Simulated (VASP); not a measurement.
# Ti7Cu5Ni4Ag4 in VASP: a series of runs

Ti7Cu5Ni4Ag4 is run at these levels: PBE; tasks: single point.

All numbers are computed with VASP 6.6.1; they aren't measurements. Logs are shortened: lines on timing, memory, paths and dates and some standing lists are left out, and cuts for length are marked.

## Step 1: The cell of the first run

The cell holds a disordered packing, 20 atoms: a = 6.721 Å, b = 6.670 Å, c = 6.500 Å, α = 86.41°, β = 87.69°, γ = 88.07°.

## Step 2: Single point, PBE

The input, INCAR:

```
SYSTEM = Ti7Cu5Ni4Ag4
PREC     = Accurate       ! precision mode
ENCUT    = 520            ! plane-wave cutoff, eV
EDIFF    = 1E-7           ! SCF threshold, eV
ISMEAR   = -1             ! smearing method
SIGMA    = 0.05           ! smearing width, eV
LREAL    = Auto         
LASPH    = .True.         ! aspherical terms in the spheres
NELM     = 60             ! most SCF steps
ALGO     = Normal         ! electronic algorithm
ISIF     = 2              ! what is computed and relaxed
LWAVE    = .False.        ! write WAVECAR
LCHARG   = .False.        ! write CHGCAR
GGA      = PE             ! functional
NBANDS   = 128            ! bands
ISYM     = 0
```

The input, KPOINTS:

```
Automatic mesh
0
Gamma
  1 1 1
  0.25 0.25 0.25
```

The input, POSCAR:

```
Ti7Cu5Ni4Ag4
1.0
    6.7185500000      0.1110650000      0.1315620000
    0.1110650000      6.6664200000      0.2049450000
    0.1315620000      0.2049450000      6.4951710000
Ti Cu Ni Ag
7 5 4 4
Direct
    0.6616945117      0.1754748421      0.9897479920
    0.9156434034      0.8841895007      0.8863768029
    0.3610249812      0.8727496701      0.1436331931
    0.0120688236      0.6084656653      0.2079382060
    0.2014671210      0.6553441872      0.7763812636
    0.2308070284      0.1181175051      0.8216180873
    0.8235810202      0.1800463587      0.5584050725
    0.5502406365      0.9186240400      0.6991136704
    0.6737182655      0.4476255307      0.2975222151
    0.4201487407      0.1033419784      0.4055046387
    0.5133002185      0.3588729737      0.6601495134
    0.0335402504      0.1431829157      0.1763468206
    0.9483633917      0.3603711803      0.8548555756
    0.4097518912      0.6546085721      0.4647111628
    0.8644910279      0.6275979648      0.5886246515
    0.1236695218      0.9400992193      0.4757149821
    0.6273220795      0.6027137760      0.9108848832
    0.7349130947      0.8724472866      0.3101067938
    0.3358450941      0.3750349287      0.1116788171
    0.1496980028      0.3600893384      0.5035888850
```

Potentials or basis: VASP PAW PBE potentials, release 64 (Ti_sv, Cu, Ni, Ag).

Launch:

```console
cat potpaw_PBE.64/Ti_sv/POTCAR potpaw_PBE.64/Cu/POTCAR potpaw_PBE.64/Ni/POTCAR potpaw_PBE.64/Ag/POTCAR > POTCAR
mpirun -np 1 vasp_std > vasp.out
```

OUTCAR:

```text
SYSTEM = Ti7Cu5Ni4Ag4
   PREC = Accurate
   ENCUT = 520
   EDIFF = 1E-7
   ISMEAR = -1
   LREAL = Auto
   LASPH = .True.
   NELM = 60
   ISIF = 2
   GGA = PE
   ISYM = 0

 ion  position               nearest neighbor table
   1  0.662  0.175  0.990-  13 2.43  11 2.62   2 2.64  19 2.64   8 2.77   9 2.79  12 2.82  18 2.86
                            17 2.87
   2  0.916  0.884  0.886-   5 2.52   1 2.64   6 2.68  15 2.70  17 2.74   4 2.78   8 2.78  12 2.79
                             7 2.88  18 2.96  16 2.97
   3  0.361  0.873  0.144-  10 2.42  14 2.49  16 2.68   6 2.73  18 2.78  12 2.81  17 2.94
   4  0.012  0.608  0.208-   9 2.58  18 2.61  20 2.63  15 2.64  19 2.71   2 2.78  13 2.96
   5  0.201  0.655  0.776-  14 2.42   2 2.52  15 2.63  13 2.66  16 2.69  20 2.77  19 2.93  17 3.03
[... 10 lines left out ...]
  11  0.513  0.359  0.660-  14 2.38   7 2.46  17 2.53  10 2.56   9 2.59   1 2.62   6 2.67  20 2.68
                            19 3.13
  12  0.034  0.143  0.176-  16 2.39  13 2.54  19 2.60   6 2.62   2 2.79  20 2.80   3 2.81   1 2.82
                            18 2.82   7 2.83
  13  0.948  0.360  0.855-   1 2.43   6 2.46  15 2.47   7 2.52  12 2.54  20 2.61   5 2.66  17 2.68
                             4 2.96  19 3.16
  14  0.410  0.655  0.465-  11 2.38   5 2.42   9 2.47   3 2.49   8 2.62  16 2.66  20 2.67  18 2.78
                            19 3.11  17 3.29
  15  0.864  0.628  0.589-  13 2.47  18 2.52  17 2.58   5 2.63   4 2.64  20 2.64   9 2.69   2 2.70
                            16 2.81   8 2.92
  16  0.124  0.940  0.476-  10 2.32  12 2.39   7 2.59  14 2.66   3 2.68   5 2.69   6 2.74  15 2.81
                            20 2.83  18 2.93   2 2.97
  17  0.627  0.603  0.911-   8 2.49  11 2.53  15 2.58  13 2.68   9 2.68   2 2.74  19 2.76   1 2.87
                             3 2.94   5 3.03  14 3.29  18 3.36
  18  0.735  0.872  0.310-  15 2.52   4 2.61  10 2.65   3 2.78   7 2.78  14 2.78   8 2.80  12 2.82
                             1 2.86   9 2.88  16 2.93   2 2.96  17 3.36
  19  0.336  0.375  0.112-  12 2.60  10 2.61   1 2.64   9 2.69   4 2.71   6 2.75  17 2.76  20 2.79
                             5 2.93  14 3.11  11 3.13  13 3.16
  20  0.150  0.360  0.504-   7 2.54  10 2.54   6 2.61  13 2.61   4 2.63  15 2.64  14 2.67  11 2.68
                             5 2.77  19 2.79  12 2.80  16 2.83

IMPORTANT INFORMATION: All symmetrisations will be switched off!
NOSYMM: (Re-)initialisation of all symmetry stuff for point group C_1.

----------------------------------------------------------------------------------------

                                     Primitive cell

  volume of cell :     290.4384

  direct lattice vectors                    reciprocal lattice vectors
     6.718550000  0.111065000  0.131562000     0.148938762 -0.002390948 -0.002941365
     0.111065000  6.666420000  0.204945000    -0.002390948  0.150189586 -0.004690569
     0.131562000  0.204945000  6.495171000    -0.002941365 -0.004690569  0.154168117

  length of vectors
     6.720755768  6.670494247  6.499735174     0.148986990  0.150281835  0.154267499

  position of ions in fractional coordinates (direct lattice)
     0.661694512  0.175474842  0.989747992
     0.915643403  0.884189501  0.886376803
[... 106 lines left out ...]
   IALGO  =     38    algorithm
   IMIX   =      4    mixing-type and parameters
     AMIX     =   0.40;   BMIX     =  1.00
     AMIX_MAG =   1.60;   BMIX_MAG =  1.00
  volume/ion in A,a.u.               =      14.52        98.00
  Fermi-wavevector in a.u.,A,eV,Ry     =   1.499081  2.832852 30.575610  2.247244
  Thomas-Fermi vector in A             =   2.610757
   LORBIT       =      0    0 simple, 1 ext, 2 COOP (PROOUT), +10 PAW based schemes
   GGA     = PE    functional components
   LHFCALC =     F    Hartree Fock is set to
   AEXX    =    0.0000 exact exchange contribution
   IVDW    =     0    specifies the selected vdW correction
   LEPSILON=     F    determine dielectric tensor
   LRPA    =     F    only Hartree local field effects (RPA)
 non-spin polarized calculation
  energy-cutoff  :      520.00
  volume of cell :      290.44
 maximum number of plane-waves:      7823
 NGX is ok and might be reduce to    50

 number of electron     223.0000022 magnetization

 Free energy of the ion-electron system (eV)
  ---------------------------------------------------
  ext. energy  EPLUGINS =         0.00000000
  ---------------------------------------------------
  free energy    TOTEN  =      -105.18690802 eV

  energy without entropy =     -105.02084883  energy(sigma->0) =     -105.10387843

 E-fermi :   8.5759     XC(G=0): -12.2031

 val. band max:        8.4658329156   @ k =   0.2500   0.2500   0.2500
 cond. band min:       8.5934229986   @ k =   0.2500   0.2500   0.2500
 fundamental gap:      0.1275900831
 Fermi energy:         8.5759370130

 k-point     1 :       0.2500    0.2500    0.2500
  band No.  band energies     occupation
      1     -48.6933      2.00000
      2     -48.6759      2.00000
      3     -48.4434      2.00000
      4     -48.4245      2.00000
      5     -48.3168      2.00000
      6     -48.2726      2.00000
[... 115 lines left out ...]
    122       9.6194      0.00000
    123       9.7343      0.00000
 [bands above 123 left out]

------------------------ aborting loop because EDIFF is reached ----------------------------------------

  FORCE on cell =-STRESS in cart. coord.  units (eV):
  Direction    XX          YY          ZZ          XY          YZ          ZX
  --------------------------------------------------------------------------------------
  -------------------------------------------------------------------------------------
  Total        7.0592265      5.5570957      5.7228014     -2.3741546     -4.2757223      0.1196901
  in kB       38.9415887     30.6552191     31.5693200    -13.0968108    -23.5866379      0.6602595
  external PRESSURE =      33.7220426 kB  Pullay stress =       0.0000000 kB

 VOLUME and BASIS-vectors are now :
 -----------------------------------------------------------------------------
  energy-cutoff  :      520.00
  volume of cell :      290.44
      direct lattice vectors                 reciprocal lattice vectors
     6.718550000  0.111065000  0.131562000     0.148938762 -0.002390948 -0.002941365
     0.111065000  6.666420000  0.204945000    -0.002390948  0.150189586 -0.004690569
     0.131562000  0.204945000  6.495171000    -0.002941365 -0.004690569  0.154168117

 POSITION                                       TOTAL-FORCE (eV/Angst)
 -----------------------------------------------------------------------------------
      4.59533      1.44612      6.55160        -0.079609     -0.468231      0.328326
      6.36661      6.17773      6.05884        -0.032246     -0.138124     -0.105638
      2.54139      5.88765      1.15929        -0.338081     -0.725856     -0.498305
      0.17602      4.10024      1.47688         0.405829      0.173128     -0.173332
      1.52849      4.55029      5.20354         0.189732      0.465756     -0.037594
      1.67190      0.98144      5.39112         0.233230     -0.374935     -0.619127
[... 12 lines left out ...]
      2.31274      2.56033      0.84642        -0.321678      0.550797      0.045251
      1.11200      2.52034      3.36439         0.639866      0.489204     -0.477386
 -----------------------------------------------------------------------------------
    total drift:                               -0.000387      0.003658      0.011456

  FREE ENERGIE OF THE ION-ELECTRON SYSTEM (eV)
  ---------------------------------------------------
  free  energy   TOTEN  =      -105.1869080233 eV

  energy  without entropy=     -105.0208488346  energy(sigma->0) =     -105.10387843
```

OSZICAR:

```text
N       E                     dE             d eps       ncg     rms          rms(c)
DAV:   1     0.296924922194E+04    0.29692E+04   -0.99402E+04   256   0.242E+03
DAV:   2     0.408898928215E+03   -0.25604E+04   -0.24913E+04   256   0.691E+02
DAV:   3    -0.353145148363E+02   -0.44421E+03   -0.41444E+03   272   0.269E+02
[... 22 lines left out ...]
DAV:  26    -0.105186908026E+03    0.65575E-07   -0.71875E-06   432   0.232E-02    0.731E-03
DAV:  27    -0.105186907883E+03    0.14302E-06   -0.27171E-06   392   0.277E-02    0.515E-03
DAV:  28    -0.105186907773E+03    0.11030E-06   -0.69346E-07   280   0.121E-02    0.236E-03
DAV:  29    -0.105186907956E+03   -0.18275E-06   -0.37500E-07   200   0.578E-03    0.668E-04
DAV:  30    -0.105186908023E+03   -0.67699E-07   -0.98390E-08   152   0.362E-03
   1 F= -.10518691E+03 E0= -.10510388E+03  d E =-.166059E+00
```

stdout:

```text
POSCAR found type information on POSCAR TiCuNiAg
 POSCAR found :  4 types and      20 ions
 scaLAPACK will be used
 LDA part: xc-table for (Slater+PW92), standard interpolation
 POSCAR, INCAR and KPOINTS ok, starting setup
 FFT: planning ... GRIDC
 FFT: planning ... GRID_SOFT
 FFT: planning ... GRID
 WAVECAR not read
 entering main loop
```

Wall time 3.1 min (1 thread of Intel Xeon Platinum 8488C (Sapphire Rapids), shared host); peak memory 0.36 GiB.

What came out:

```yaml
Free_energy: -105.1869 eV
Pressure: 3.4 GPa
Largest_force: 1.736 eV/Å
Band_gap_on_the_k_mesh: zero (an odd number of electrons rules out a gap without spin polarisation)
```

Forces in eV/Å, atoms in the order of the input:
```
Ti  -0.080 -0.468  0.328
Ti  -0.032 -0.138 -0.106
Ti  -0.338 -0.726 -0.498
Ti   0.406  0.173 -0.173
Ti   0.190  0.466 -0.038
Ti   0.233 -0.375 -0.619
Ti  -0.084 -0.637  0.050
Cu  -0.117 -0.069  0.072
Cu  -0.028 -0.138  0.154
Cu   1.139  0.861  0.181
Cu  -0.182 -0.168  0.237
Cu  -0.573  0.030 -0.190
Ni   0.259 -0.004  0.415
Ni  -0.081  0.877 -0.373
Ni   0.271  0.027 -0.098
Ni  -0.890 -1.257  0.800
Ag  -0.101  0.049  0.722
Ag  -0.311  0.457 -0.434
Ag  -0.322  0.551  0.045
Ag   0.640  0.489 -0.477
```

Caveat: the k points lie up to 0.97 Å⁻¹ apart, too coarse for converged energies and pressures of a metal; the atoms stand as in a frame of molecular dynamics. Spin polarisation is off, so any magnetic state and its effect on volume and gap are missing.

## Step 3: Single point, PBE

The input, INCAR:

```
SYSTEM = Ti7Cu5Ni4Ag4
ALGO     = Normal         ! electronic algorithm
EDIFF    = 1E-6           ! SCF threshold, eV
ENCUT    = 520            ! plane-wave cutoff, eV
GGA      = PE             ! functional
ISIF     = 2              ! what is computed and relaxed
ISMEAR   = -1             ! smearing method
ISYM     = 0            
LASPH    = .True.         ! aspherical terms in the spheres
LCHARG   = .False.        ! write CHGCAR
LREAL    = Auto         
LWAVE    = .False.        ! write WAVECAR
NBANDS   = 128            ! bands
NELM     = 60             ! most SCF steps
PREC     = Accurate       ! precision mode
SIGMA    = 0.05           ! smearing width, eV
```

KPOINTS is that of step 2.

The input, POSCAR:

```
Ti7Cu5Ni4Ag4
1.0
    6.7185500000      0.1110650000      0.1315620000
    0.1110650000      6.6664200000      0.2049450000
    0.1315620000      0.2049450000      6.4951710000
Ti Cu Ni Ag
7 5 4 4
Direct
    0.6735487233      0.1812520929      0.9996766633
    0.9081047225      0.8785340801      0.8896005601
    0.3697341756      0.8713464937      0.1274331230
    0.0213582086      0.6152262885      0.1798824880
    0.2209134961      0.6659029458      0.7778014927
    0.2397833236      0.1264093139      0.8170528027
    0.8371677650      0.1780114938      0.5649934342
    0.5593944719      0.9166432347      0.7032523850
    0.6689619130      0.4523646507      0.2988557437
    0.4350924361      0.1066589076      0.4029099710
    0.5229168234      0.3567313619      0.6727763916
    0.0033711836      0.1417464301      0.1795766822
    0.9793846873      0.3710436801      0.8726079182
    0.4329965140      0.6879054890      0.4585978294
    0.8584721356      0.6243366159      0.5870242710
    0.1231835225      0.9237360917      0.5238716019
    0.6238611794      0.6069572128      0.9202183791
    0.7382171064      0.8653349049      0.3088584764
    0.3351387045      0.3788572407      0.1004627260
    0.1753126284      0.3840417763      0.4894782721
```

Potentials or basis: VASP PAW PBE potentials, release 64 (Ti_sv, Cu, Ni, Ag).

Launch:

```console
cat potpaw_PBE.64/Ti_sv/POTCAR potpaw_PBE.64/Cu/POTCAR potpaw_PBE.64/Ni/POTCAR potpaw_PBE.64/Ag/POTCAR > POTCAR
mpirun -np 1 vasp_std > vasp.out
```

It took 2.5 min on 1 thread of Intel Xeon Platinum 8488C (Sapphire Rapids), shared host; peak memory 0.36 GiB.

Results (log left out):

* Free energy: -105.3522 eV
* Pressure: 3.0 GPa
* Largest force: 1.100 eV/Å
* Band gap on the k mesh: zero (an odd number of electrons rules out a gap without spin polarisation)

Forces on the atoms (eV/Å):
```
Ti  -0.458 -0.267 -0.167
Ti   0.123  0.284 -0.192
Ti  -0.448 -0.103  0.183
Ti   0.056 -0.106  0.482
Ti   0.072 -0.111 -0.253
Ti  -0.191 -0.891 -0.616
Ti   0.381 -0.007 -0.007
Cu  -0.187  0.439  0.062
Cu   0.205 -0.341  0.377
Cu   0.280  0.383  0.171
Cu  -0.046  0.397 -0.305
Cu   0.852 -0.144  0.509
Ni  -0.533  0.397 -0.410
Ni  -0.351 -0.215  0.127
Ni   0.528 -0.404  0.284
Ni  -0.402  0.180 -0.487
Ag   0.522 -0.344  0.437
Ag   0.179  0.925 -0.529
Ag  -0.313 -0.142  0.275
Ag  -0.268  0.072  0.060
```

Stress tensor (GPa, compression positive):
```
 2.79 -2.11  0.86
-2.11  2.56 -1.82
 0.86 -1.82  3.71
```

Levels at points of the mesh, in eV from the Fermi level:
```csv
k point,band 108,band 109,band 110,band 111,band 112,band 113,band 114,band 115
"(0.25, 0.25, 0.25)",-0.43,-0.35,-0.22,-0.07,0.00,0.07,0.17,0.36
```

Caveat: the k points lie up to 0.97 Å⁻¹ apart, too coarse for converged energies and pressures of a metal; the atoms stand as in a frame of molecular dynamics.

## Step 4: Single point, PBE

The input, INCAR:

```
SYSTEM = Ti7Cu5Ni4Ag4
PREC     = Accurate       ! precision mode
ENCUT    = 520            ! plane-wave cutoff, eV
EDIFF    = 1E-6           ! SCF threshold, eV
ISMEAR   = -1             ! smearing method
SIGMA    = 0.05           ! smearing width, eV
LREAL    = Auto         
LASPH    = .True.         ! aspherical terms in the spheres
NELM     = 60             ! most SCF steps
ALGO     = Normal         ! electronic algorithm
ISIF     = 2              ! what is computed and relaxed
LWAVE    = .False.        ! write WAVECAR
LCHARG   = .True.         ! write CHGCAR
GGA      = PE             ! functional
LELF     = .True.         ! ELF
LVHAR    = .True.       
NBANDS   = 128            ! bands
ISYM     = 0
```

KPOINTS is that of step 3.

The input, POSCAR:

```
Ti7Cu5Ni4Ag4
1.0
    6.7185500000      0.1110650000      0.1315620000
    0.1110650000      6.6664200000      0.2049450000
    0.1315620000      0.2049450000      6.4951710000
Ti Cu Ni Ag
7 5 4 4
Direct
    0.6608546964      0.1664950798      1.0082463264
    0.9310690576      0.8896605160      0.8986321096
    0.3452782078      0.8606616184      0.1299365656
    0.0137044220      0.5945735043      0.1869829373
    0.2535572125      0.6480399212      0.7832705196
    0.2442799124      0.1019014782      0.7830491064
    0.8547222277      0.1618944049      0.5582628364
    0.5874653454      0.9360030601      0.7070318452
    0.6601757463      0.4221995194      0.3137049476
    0.4528938190      0.0878091865      0.4050083254
    0.5242897016      0.3826720346      0.6586853030
    0.0425482328      0.1212208798      0.1768380934
    0.9985647139      0.3578388772      0.8874193675
    0.4416564447      0.6991342932      0.4830934732
    0.8798283751      0.6321451921      0.6221010999
    0.1049794940      0.9027370923      0.4892866153
    0.6520639351      0.6030435981      0.9454615428
    0.7489284034      0.8701218570      0.2938081780
    0.3321977775      0.3720489005      0.0917134952
    0.1852265607      0.4059686159      0.4960185013
```

Launch:

```console
cat potpaw_PBE.64/Ti_sv/POTCAR potpaw_PBE.64/Cu/POTCAR potpaw_PBE.64/Ni/POTCAR potpaw_PBE.64/Ag/POTCAR > POTCAR
mpirun -np 1 vasp_std > vasp.out
```

Wall time 2.5 min (1 thread of Intel Xeon Platinum 8488C (Sapphire Rapids), shared host); peak memory 0.35 GiB.

Results (log left out):

* Free energy: -105.2740 eV
* Pressure: 3.4 GPa
* Largest force: 1.461 eV/Å
* Band gap on the k mesh: zero (an odd number of electrons rules out a gap without spin polarisation)

Forces in eV/Å, atoms in the order of the input:
```
Ti   0.489  0.181 -0.552
Ti   0.498 -0.462 -0.538
Ti  -0.103 -0.047  0.265
Ti  -0.369 -0.290  0.022
Ti  -1.175  0.739  0.456
Ti   0.362  0.086 -0.157
Ti   0.112  0.487  0.268
Cu  -0.062 -0.755  0.599
Cu   0.150  0.390  0.105
Cu  -0.745  0.982 -0.085
Cu   0.808 -0.764  0.595
Cu  -0.015  0.204  0.476
Ni  -0.742  0.311 -0.829
Ni   0.503  0.356 -0.598
Ni  -0.050 -0.076 -0.410
Ni   0.497 -0.085 -0.059
Ag  -0.140 -0.038  0.235
Ag  -0.117 -0.305  0.361
Ag   0.271 -0.261  0.286
Ag  -0.174 -0.651 -0.439
```

Stress tensor (GPa, compression positive):
```
 3.56 -2.06  0.68
-2.06  2.21 -1.89
 0.68 -1.89  4.57
```

Levels at points of the mesh, in eV from the Fermi level:
```tsv
k point	band 109	band 110	band 111	band 112	band 113	band 114
(0.25, 0.25, 0.25)	-0.31	-0.23	-0.06	0.02	0.03	0.20
```

Caveat: the k points lie up to 0.97 Å⁻¹ apart, too coarse for converged energies and pressures of a metal; the atoms stand as in a frame of molecular dynamics. Spin polarisation is off, so any magnetic state and its effect on volume and gap are missing.

## Step 5: The runs side by side

```tsv
cell	gap on the mesh (eV)	pressure (GPa)	largest force (eV/Å)
as given, atomic positions A	none	3.4	1.74
as given, atomic positions B	none	3.0	1.10
as given, atomic positions C	none	3.4	1.46
```

Alike in all rows: task single point; level PBE; potentials or basis VASP PAW PBE potentials, release 64 (Ti_sv, Cu, Ni, Ag); no spin polarisation; k mesh 1 × 1 × 1, shifted; cutoff (eV) 520; smearing fermi-dirac 0.05 eV.

Caveats: all runs use coarse meshes; the atoms stand as in a frame of molecular dynamics.

Total energies depend on the potentials used, so only differences within one code and one set of settings carry meaning.

The gap in the log of VASP goes by the Fermi energy; the results here count the filled bands.